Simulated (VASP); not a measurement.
A run of VASP 6.6.1:

The input INCAR:

```
SYSTEM = Ga
  PREC = Accurate
  ENCUT = 520
  EDIFF = 1E-7
  ISMEAR = -1
  SIGMA = 0.05
  LREAL = .False.
  LASPH = .True.
  NELM = 80
  ALGO = Normal
  ISIF = 2
  LWAVE = .False.
  LCHARG = .True.
  GGA = PE
  LELF = .True.
  LVHAR = .True.
  NBANDS = 34
```

Contents of KPOINTS:

```
regular mesh
0
Gamma
  9 9 8
  0 0 0
```

The input POSCAR:

```
Ga
1.0
    2.2402129667     -3.7967455357      0.0000000000
    2.2402129667      3.7967455357      0.0000000000
    0.0000000000      0.0000000000      4.4863856638
Ga
4
Direct
    0.1525000000      0.8475000000      0.0785000000
    0.6525000000      0.3475000000      0.4215000000
    0.8475000000      0.1525000000      0.9215000000
    0.3475000000      0.6525000000      0.5785000000
```

Potentials or basis: VASP PAW PBE potentials, release 64 (Ga_d).

Run with:

```sh
$ cat potpaw_PBE.64/Ga_d/POTCAR > POTCAR
$ mpirun -np 1 vasp_std > vasp.out
```

Hardware: 1 thread of Intel(R) Xeon(R) 6975P-C (Granite Rapids) (shared host).

Task: How long does it take, and how much memory?

Result: It took 2.5 min on 1 thread of Intel(R) Xeon(R) 6975P-C (Granite Rapids), with other jobs on the host, peak memory 0.36 GiB. Counts: scf iterations 14, k points 125.
